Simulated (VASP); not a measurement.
# Rb in VASP: a series of runs

Rb is run at these levels: PBE; tasks: single point.

Everything below comes from runs of VASP 6.6.1. Logs are shortened: lines on timing, memory, paths and dates and some standing lists are left out, and cuts for length are marked.

**1. The cell of the first run**

The cell holds a disordered packing, 20 atoms: a = 13.051 Å, b = 11.265 Å, c = 13.723 Å, α = 76.30°, β = 74.06°, γ = 80.13°.

**2. Single point, PBE**

The input, INCAR:

```
PREC     = Accurate       # precision mode
ENCUT    = 520            # plane-wave cutoff, eV
EDIFF    = 1E-7           # SCF threshold, eV
ISMEAR   = 0              # smearing method
SIGMA    = 0.1            # smearing width, eV
LREAL    = Auto         
LASPH    = True           # aspherical terms in the spheres
NELM     = 100            # most SCF steps
ALGO     = Normal         # electronic algorithm
ISIF     = 2              # what is computed and relaxed
LWAVE    = False          # write WAVECAR
LCHARG   = False          # write CHGCAR
GGA      = PE             # functional
NBANDS   = 106            # bands
ISYM     = 0
```

The input, KPOINTS:

```
Automatic mesh
0
Gamma
  1 1 1
  0.25 0.25 0.25
```

The input, POSCAR:

```
Rb
1.0
   12.8973089997      0.9113968156      1.7794277252
    0.9696824136     11.1312139034      1.4358853970
    1.8498378925      1.3829077416     13.5276454586
Rb
20
Direct
    0.7860562344      0.3565724429      0.7727825005
    0.4514627152      0.6574821970      0.8469768637
    0.3966484118      0.2043357333      0.3973886172
    0.3895414485      0.7062976944      0.2137542157
    0.0697255929      0.4559460911      0.4134103120
    0.6838363556      0.1114851085      0.5963643895
    0.4591416810      0.2886414166      0.0586629293
    0.3948229150      0.8027201945      0.5254371239
    0.7471698518      0.5335164609      0.0446773865
    0.7601188365      0.0692192186      0.2223138119
    0.3568104134      0.3831073461      0.6759845865
    0.7186100537      0.9383796054      0.9303020638
    0.0856093225      0.0772120719      0.7168329022
    0.0779542618      0.9777600589      0.3795066845
    0.3391047389      0.0267843706      0.9159126014
    0.0474794242      0.6515347398      0.7466287809
    0.7738027635      0.7352837248      0.5529982302
    0.0802100140      0.3174133634      0.0709607429
    0.6870804058      0.4845408125      0.3813432595
    1.0476584971      0.7687859405      0.0850116211
```

Potentials or basis: VASP PAW PBE potentials, release 64 (Rb_sv).

Started as:

```
cat potpaw_PBE.64/Rb_sv/POTCAR > POTCAR
mpirun -np 1 vasp_std > vasp.out
```

OUTCAR:

```text
PREC = Accurate
   ENCUT = 520
   EDIFF = 1E-7
   ISMEAR = 0
   LREAL = Auto
   LASPH = True
   NELM = 100
   ISIF = 2
   GGA = PE
   ISYM = 0

 ion  position               nearest neighbor table
   1  0.786  0.357  0.773-   9 4.50  13 4.59  17 4.61   6 4.63  12 4.82   7 4.97  16 5.05   2 5.07
                             5 5.30  19 5.67
   2  0.451  0.657  0.847-  15 4.40   7 4.47   8 4.54  11 4.79  17 5.00   4 5.02   1 5.07   9 5.13
                            20 5.50  12 5.58
   3  0.397  0.204  0.397-   7 4.39   8 4.45  11 4.60   5 4.68  10 4.86   6 5.05  13 5.20  19 5.26
                            14 5.33   4 5.62
   4  0.390  0.706  0.214-   8 4.68  15 4.88   9 4.90  14 5.00   2 5.02  19 5.05  20 5.12   5 5.19
                             7 5.45  12 5.50   3 5.62
   5  0.070  0.456  0.413-   3 4.68  17 4.81  20 5.07  19 5.08   4 5.19  13 5.23  18 5.25   1 5.30
                            16 5.45  14 5.50  11 5.71  14 5.80
   6  0.684  0.111  0.596-  17 4.34  19 4.53   1 4.63  12 4.65  11 4.83   3 5.05  10 5.08  14 5.35
                            15 5.39
   7  0.459  0.289  0.059-   3 4.39   2 4.47  15 4.58  18 4.86   1 4.97   9 4.97  10 5.05  12 5.06
                             4 5.45  11 5.59
   8  0.395  0.803  0.525-   3 4.45   2 4.54   4 4.68  11 4.74  17 4.98  14 4.99  16 5.03  19 5.08
                            13 5.15
   9  0.747  0.534  0.045-  19 4.38  12 4.44   1 4.50  18 4.67   4 4.90  16 4.93   7 4.97   2 5.13
                            10 5.22  20 5.31
  10  0.760  0.069  0.222-  12 4.77   3 4.86  20 4.89  14 5.03   7 5.05   6 5.08  18 5.11  17 5.19
                             9 5.22  19 5.45
  11  0.357  0.383  0.676-  15 4.54   3 4.60  16 4.63   8 4.74   2 4.79   6 4.83  19 5.11  13 5.19
                             7 5.59  18 5.59   5 5.71
  12  0.719  0.938  0.930-   9 4.44   6 4.65  10 4.77   1 4.82  15 4.93   7 5.06  13 5.16  20 5.18
                            16 5.33   4 5.50   2 5.58
  13  0.086  0.077  0.717-   1 4.59  15 4.72  16 4.82  14 5.04   8 5.15  12 5.16  11 5.19   3 5.20
                             5 5.23  20 5.36
  14  0.078  0.978  0.380-  17 4.93  18 4.99   8 4.99   4 5.00  10 5.03  13 5.04  20 5.27   3 5.33
                             6 5.35  16 5.45   5 5.50   5 5.80
  15  0.339  0.027  0.916-   2 4.40  11 4.54   7 4.58  18 4.71  13 4.72   4 4.88  20 4.90  12 4.93
                             6 5.39
  16  0.047  0.652  0.747-  11 4.63  13 4.82  17 4.86   9 4.93   8 5.03   1 5.05  20 5.12  18 5.17
                            12 5.33   5 5.45  14 5.45
  17  0.774  0.735  0.553-   6 4.34  19 4.53   1 4.61   5 4.81  16 4.86  14 4.93   8 4.98   2 5.00
                            10 5.19
  18  0.080  0.317  0.071-   9 4.67  15 4.71   7 4.86  14 4.99  20 5.07  10 5.11  16 5.17   5 5.25
                            11 5.59
  19  0.687  0.485  0.381-   9 4.38   6 4.53  17 4.53   4 5.05   5 5.08   8 5.08  11 5.11   3 5.26
                            10 5.45   1 5.67
  20  0.048  0.769  0.085-  10 4.89  15 4.90   5 5.07  18 5.07   4 5.12  16 5.12  12 5.18  14 5.27
                             9 5.31  13 5.36   2 5.50

IMPORTANT INFORMATION: All symmetrisations will be switched off!
NOSYMM: (Re-)initialisation of all symmetry stuff for point group C_1.

----------------------------------------------------------------------------------------

                                     Primitive cell

  volume of cell :    1872.6669

  direct lattice vectors                    reciprocal lattice vectors
    12.897309000  0.911396816  1.779427725     0.079348560 -0.005586346 -0.010279436
     0.969682414 11.131213903  1.435885397    -0.005269634  0.091408982 -0.008623986
     1.849837893  1.382907742 13.527645459    -0.009878174 -0.008967734  0.076190241

  length of vectors
    13.051344246 11.265255160 13.723393374     0.080206409  0.091965994  0.077349540

  position of ions in fractional coordinates (direct lattice)
     0.786056234  0.356572443  0.772782500
     0.451462715  0.657482197  0.846976864
     0.396648412  0.204335733  0.397388617
     0.389541448  0.706297694  0.213754216
     0.069725593  0.455946091  0.413410312
     0.683836356  0.111485108  0.596364390
[... 12 lines left out ...]
     0.687080406  0.484540813  0.381343259
     0.047658497  0.768785941  0.085011621

  ion indices of the primitive-cell ions
   primitive index   ion index
                 1           1
                 2           2
                 3           3
                 4           4
                 5           5
                 6           6
[... 12 lines left out ...]
                19          19
                20          20

----------------------------------------------------------------------------------------

 KPOINTS: Automatic mesh

Automatic generation of k-mesh.
 Grid dimensions read from file:
 generate k-points for:    1    1    1

 Generating k-lattice:

  Cartesian coordinates                     Fractional coordinates (reciprocal lattice)
     0.079348560 -0.005586346 -0.010279436     1.000000000 -0.000000000 -0.000000000
    -0.005269634  0.091408982 -0.008623986    -0.000000000  1.000000000  0.000000000
    -0.009878174 -0.008967734  0.076190241    -0.000000000 -0.000000000  1.000000000

  Length of vectors
     0.080206409  0.091965994  0.077349540

  Shift w.r.t. Gamma in fractional coordinates (k-lattice)
     0.250000000  0.250000000  0.250000000

 Subroutine IBZKPT returns following result:
 ===========================================

 Found      1 irreducible k-points:

 Following reciprocal coordinates:
            Coordinates               Weight
  0.250000  0.250000  0.250000      2.000000
   k-points           NKPTS =      1   k-points in BZ     NKDIM =      1   number of bands    NBANDS=    106
   number of dos      NEDOS =    301   number of ions     NIONS =     20
   total plane-waves  NPLWV = 889056
   dimension x,y,z NGX =    98 NGY =   84 NGZ =  108
   dimension x,y,z NGXF=   196 NGYF=  168 NGZF=  216
   ions per type =              20
   NGX,Y,Z   is equivalent  to a cutoff of  12.48, 12.40, 13.08 a.u.
   NGXF,Y,Z  is equivalent  to a cutoff of  24.97, 24.79, 26.17 a.u.
 SYSTEM =  unknown system
   PREC   = accura    normal or accurate (medium, high low for compatibility)
   ISTART =      0    job   : 0-new  1-cont  2-samecut
   ICHARG =      2    charge: 1-file 2-atom 10-const
   ISPIN  =      1    spin polarized calculation?
   LNONCOLLINEAR =      F non collinear calculations
   LSORBIT =      F    spin-orbit coupling
   LASPH  =      T    aspherical Exc in radial PAW
   ENCUT  =  520.0 eV  38.22 Ry    6.18 a.u.  24.27 20.95 25.52*2*pi/ulx,y,z
   NELM   =    100;   NELMIN=  2; NELMDL= -5     # of ELM steps
   EDIFF  = 0.1E-06   stopping-criterion for ELM
   LREAL  =      T    real-space projection
   EDIFFG = 0.1E-05   stopping-criterion for IOM
   NSW    =      0    number of steps for IOM
   IBRION =     -1    ionic relax: 0-MD 1-quasi-New 2-CG
   NFREE  =      0    steps in history (QN), initial steepest desc. (CG)
   ISIF   =      2    stress and relaxation
   ISYM   =      0    0-nonsym 1-usesym 2-fastsym
   POTIM  = 0.5000    time-step for ionic-motion
   TEBEG  =    0.0;   TEEND  =   0.0 temperature during run
   PSTRESS=    0.0 pullay stress
   NELECT =     180.0000    total number of electrons
   NUPDOWN=      -1.0000    fix difference up-down
   EMIN   =  10.00;   EMAX   =-10.00  energy-range for DOS
   EFERMI =   0.00;   METHOD = LEGACY
   ISMEAR =     0;   SIGMA  =   0.10  broadening in eV -4-tet -1-fermi 0-gaus
   EFERMI_NEDOS =   21; number of points for ismear=-14 and -15
   IALGO  =     38    algorithm
   IMIX   =      4    mixing-type and parameters
     AMIX     =   0.40;   BMIX     =  1.00
     AMIX_MAG =   1.60;   BMIX_MAG =  1.00
  volume/ion in A,a.u.               =      93.63       631.87
  Fermi-wavevector in a.u.,A,eV,Ry     =   0.749915  1.417134  7.651547  0.562373
  Thomas-Fermi vector in A             =   1.846545
   LORBIT       =      0    0 simple, 1 ext, 2 COOP (PROOUT), +10 PAW based schemes
   GGA     = PE    functional components
   LHFCALC =     F    Hartree Fock is set to
   AEXX    =    0.0000 exact exchange contribution
   IVDW    =     0    specifies the selected vdW correction
   LEPSILON=     F    determine dielectric tensor
   LRPA    =     F    only Hartree local field effects (RPA)
 non-spin polarized calculation
 Gauss-broadening in eV      SIGMA  =   0.10
  energy-cutoff  :      520.00
  volume of cell :     1872.67
 maximum number of plane-waves:     50419
 NGX is ok and might be reduce to    98

 number of electron     180.0000000 magnetization

 Free energy of the ion-electron system (eV)
  ---------------------------------------------------
  ext. energy  EPLUGINS =         0.00000000
  ---------------------------------------------------
  free energy    TOTEN  =       -19.16053368 eV

  energy without entropy =      -19.15982081  energy(sigma->0) =      -19.16017724

 E-fermi :  -0.1587     XC(G=0):  -5.3862

 val. band max:       -0.3838450168   @ k =   0.2500   0.2500   0.2500
 cond. band min:       0.0664205333   @ k =   0.2500   0.2500   0.2500
 fundamental gap:      0.4502655502
 Fermi energy:        -0.1586510068

 k-point     1 :       0.2500    0.2500    0.2500
  band No.  band energies     occupation
      1     -29.0586      2.00000
      2     -29.0470      2.00000
      3     -29.0397      2.00000
      4     -29.0359      2.00000
      5     -29.0338      2.00000
      6     -29.0268      2.00000
[... 94 lines left out ...]
    101       0.9366      0.00000
    102       0.9873      0.00000
 [bands above 102 left out]

------------------------ aborting loop because EDIFF is reached ----------------------------------------

  FORCE on cell =-STRESS in cart. coord.  units (eV):
  Direction    XX          YY          ZZ          XY          YZ          ZX
  --------------------------------------------------------------------------------------
  -------------------------------------------------------------------------------------
  Total        0.0504770      0.0543394     -0.0491733      0.0501609      0.2091563      0.2762547
  in kB        0.0431861      0.0464905     -0.0420707      0.0429156      0.1789456      0.2363523
  external PRESSURE =       0.0158686 kB  Pullay stress =       0.0000000 kB

 VOLUME and BASIS-vectors are now :
 -----------------------------------------------------------------------------
  energy-cutoff  :      520.00
  volume of cell :     1872.67
      direct lattice vectors                 reciprocal lattice vectors
    12.897309000  0.911396816  1.779427725     0.079348560 -0.005586346 -0.010279436
     0.969682414 11.131213903  1.435885397    -0.005269634  0.091408982 -0.008623986
     1.849837893  1.382907742 13.527645459    -0.009878174 -0.008967734  0.076190241

 POSITION                                       TOTAL-FORCE (eV/Angst)
 -----------------------------------------------------------------------------------
     11.91329      5.75418     12.36466        -0.004010      0.001562     -0.011938
      8.02697      8.90133     13.20502         0.000354     -0.000986      0.001207
      6.04894      3.18556      6.37494         0.004445      0.035140      0.006372
      6.10433      8.51258      4.59891        -0.002297     -0.015142      0.008736
      2.10614      5.71049      6.37123         0.001369     -0.002837      0.002089
     10.03093      2.68893      9.44432        -0.008894     -0.003117      0.002680
[... 12 lines left out ...]
     10.03676      6.54709      7.07703         0.015634      0.010153     -0.011074
      1.51740      8.71852      2.33870        -0.005127     -0.013616      0.007153
 -----------------------------------------------------------------------------------
    total drift:                                0.000140      0.000042      0.000479

  FREE ENERGIE OF THE ION-ELECTRON SYSTEM (eV)
  ---------------------------------------------------
  free  energy   TOTEN  =       -19.1605336779 eV

  energy  without entropy=      -19.1598208103  energy(sigma->0) =      -19.16017724
```

Run time: 6.2 min. Hardware: 1 thread of Intel Xeon Platinum 8375C at 2.90GHz (Ice Lake), shared host; peak memory 1.5 GiB.

Results:

```yaml
Free_energy: -19.1605 eV
Pressure: 0.0 GPa
Largest_force: 0.036 eV/Å
```

Forces on the atoms (eV/Å):
```
Rb  -0.004  0.002 -0.012
Rb   0.000 -0.001  0.001
Rb   0.004  0.035  0.006
Rb  -0.002 -0.015  0.009
Rb   0.001 -0.003  0.002
Rb  -0.009 -0.003  0.003
Rb  -0.011 -0.022  0.012
Rb   0.012  0.018 -0.015
Rb  -0.012 -0.023 -0.003
Rb  -0.005 -0.016  0.007
Rb   0.000  0.012  0.009
Rb   0.007 -0.011  0.005
Rb   0.001  0.006  0.007
Rb   0.006  0.021 -0.007
Rb  -0.001 -0.014  0.001
Rb   0.000  0.010 -0.007
Rb   0.011  0.009 -0.004
Rb  -0.008 -0.001 -0.010
Rb   0.016  0.010 -0.011
Rb  -0.005 -0.014  0.007
```

Caveat: the k points lie up to 0.58 Å⁻¹ apart; the atoms stand as in a frame of molecular dynamics.

**3. Single point, PBE**

This run uses another cell than the first one, of 101.65 Å³/atom.

The input, INCAR:

```
SYSTEM = Rb
PREC = Accurate
ENCUT = 520
EDIFF = 1E-7
ISMEAR = -1
SIGMA = 0.056
LREAL = Auto
LASPH = .TRUE.
NELM = 100
ALGO = Normal
ISIF = 2
LWAVE = .FALSE.
LCHARG = .TRUE.
GGA = PE
LELF = .TRUE.
LVHAR = .TRUE.
NBANDS = 106
ISYM = 0
```

KPOINTS is that of step 2.

The input, POSCAR:

```
Rb
1.0
   12.3645670000      0.0529360000      0.3053840000
    0.0529360000     12.8414620000      0.3546320000
    0.3053840000      0.3546320000     12.8215010000
Rb
20
Direct
    0.8457790510      0.2955078566      0.8849227612
    0.4429580009      0.6528485899      0.8563249118
    0.4345855533      0.1514105631      0.3759553187
    0.3299392639      0.8172484367      0.1542517042
    0.0858960964      0.3458450526      0.4484364182
    0.6563165209      0.0953784562      0.6359843659
    0.5198999208      0.3336229001      0.0660706985
    0.2712160148      0.7448906626      0.5768536697
    0.7349514176      0.5958659044      0.0844713485
    0.8611581288      0.1626953617      0.1900432800
    0.3848483132      0.3894921964      0.6586529991
    0.6504209933      0.9680805668      0.9566635363
    0.0298793909      0.0061275860      0.6549553967
    0.0381638737      0.9283275838      0.3174766118
    0.3333103431      0.0102814369      0.8402885300
    0.0250348475      0.5479632050      0.8079335228
    0.7959459975      0.7338727464      0.5742511012
    0.1625224078      0.3961411162      0.0642655599
    0.7003555173      0.4473392569      0.3761164013
    0.0077528768      0.8680059623      0.0146349250
```

Potentials or basis: VASP PAW PBE potentials, release 64 (Rb_sv).

Started as:

```
cat potpaw_PBE.64/Rb_sv/POTCAR > POTCAR
mpirun -np 1 vasp_std > vasp.out
```

It took 7.8 min on 1 thread of Intel Xeon Platinum 8375C at 2.90GHz (Ice Lake), shared host; peak memory 1.5 GiB.

It converged, with:

| Item | Value |
| --- | --- |
| Free energy | -16.7531 eV |
| Pressure | 0.1 GPa |
| Largest force | 0.343 eV/Å |

Forces on the atoms (eV/Å):
```
Rb  -0.092 -0.146 -0.228
Rb   0.077  0.008  0.047
Rb  -0.130 -0.120 -0.059
Rb   0.207 -0.110  0.143
Rb  -0.059  0.050  0.017
Rb   0.064  0.040 -0.120
Rb  -0.088 -0.141 -0.079
Rb   0.030  0.015 -0.190
Rb   0.136  0.215 -0.077
Rb  -0.144  0.115  0.131
Rb   0.039 -0.103  0.024
Rb   0.092 -0.079  0.154
Rb  -0.031  0.137  0.064
Rb   0.053 -0.081  0.291
Rb  -0.102  0.175 -0.056
Rb   0.081  0.264 -0.204
Rb  -0.087 -0.022  0.022
Rb   0.038 -0.045  0.174
Rb  -0.028 -0.070  0.235
Rb  -0.058 -0.103 -0.291
```

Stress tensor (GPa, compression positive):
```
0.07 0.20 0.32
0.20 0.02 0.10
0.32 0.10 0.27
```

Levels at points of the mesh, in eV from the Fermi level:
```csv
k point,band 88,band 89,band 90,band 91,band 92,band 93
"(0.25, 0.25, 0.25)",-0.17,-0.14,-0.05,0.02,0.33,0.38
```

Caveat: the k points lie up to 0.51 Å⁻¹ apart; the atoms stand as in a frame of molecular dynamics.
